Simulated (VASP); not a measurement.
Set up this calculation in VASP 6.6.1, as the native input.

- Task: relaxation of cell and atoms
- Functional: PBE
- Dispersion: D3(BJ)
- Potentials or basis: VASP PAW PBE potentials, release 64 (Ga_d, N)
- Cutoff: 600 eV
- k mesh: 10 × 10 × 10
- Occupations: gaussian, width 0.02 eV
- Spin: no spin polarisation
- Dipole correction: no
- Further INCAR settings: ALGO = Normal; EDIFF = 1e-07; IBRION = 2; EDIFFG = -0.002; NSW = 100; ISIF = 3

The structure of GaN lies in POSCAR:

```
GaN
1.0
    0.0000000000      2.2500000000      2.2500000000
    2.2500000000      0.0000000000      2.2500000000
    2.2500000000      2.2500000000      0.0000000000
Ga N
1 1
Direct
    0.0000000000      0.0000000000      0.0000000000
    0.2500000000      0.2500000000      0.2500000000
```

One way to write it, as run:

INCAR

```
PREC     = Accurate       # precision mode
ENCUT    = 600            # plane-wave cutoff, eV
EDIFF    = 1E-7           # SCF threshold, eV
ISMEAR   = 0              # smearing method
SIGMA    = 0.02           # smearing width, eV
LREAL    = False          # projectors in reciprocal space
LASPH    = True           # aspherical terms in the spheres
NELM     = 120            # most SCF steps
ALGO     = Normal         # electronic algorithm
ISIF     = 3              # what is computed and relaxed
LWAVE    = False          # write WAVECAR
LCHARG   = False          # write CHGCAR
GGA      = PE             # functional
IVDW     = 12             # dispersion correction
IBRION   = 2              # ionic algorithm
NSW      = 100            # ionic steps
EDIFFG   = -0.002         # ionic threshold
GGA_COMPAT= False        
NELMIN   = 4
```

KPOINTS

```
Automatic mesh
0
Gamma
  10 10 10
```

Potentials or basis: VASP PAW PBE potentials, release 64 (Ga_d, N).

Launch:

```sh
$ cat potpaw_PBE.64/Ga_d/POTCAR potpaw_PBE.64/N/POTCAR > POTCAR
$ mpirun -np 1 vasp_std > vasp.out
```

Results of the run:

The relaxed volume is 11.52 Å³/atom and the relaxed cell is a = 3.194 Å, b = 3.194 Å, c = 3.194 Å, α = 60.00°, β = 60.00°, γ = 60.00°. The space group after relaxing (to 0.1 Å) is F-43m (No. 216). The energy gained by relaxing is 0.9 meV/atom, the ionic steps are 3 and the pressure after relaxing is 0.0 GPa. The band gap on the k mesh is 1.68 eV and the dispersion energy per atom is -0.252 eV.

Wall time 52 s on 1 thread of Intel Xeon 8481C, on a shared host, peak memory 0.18 GiB.
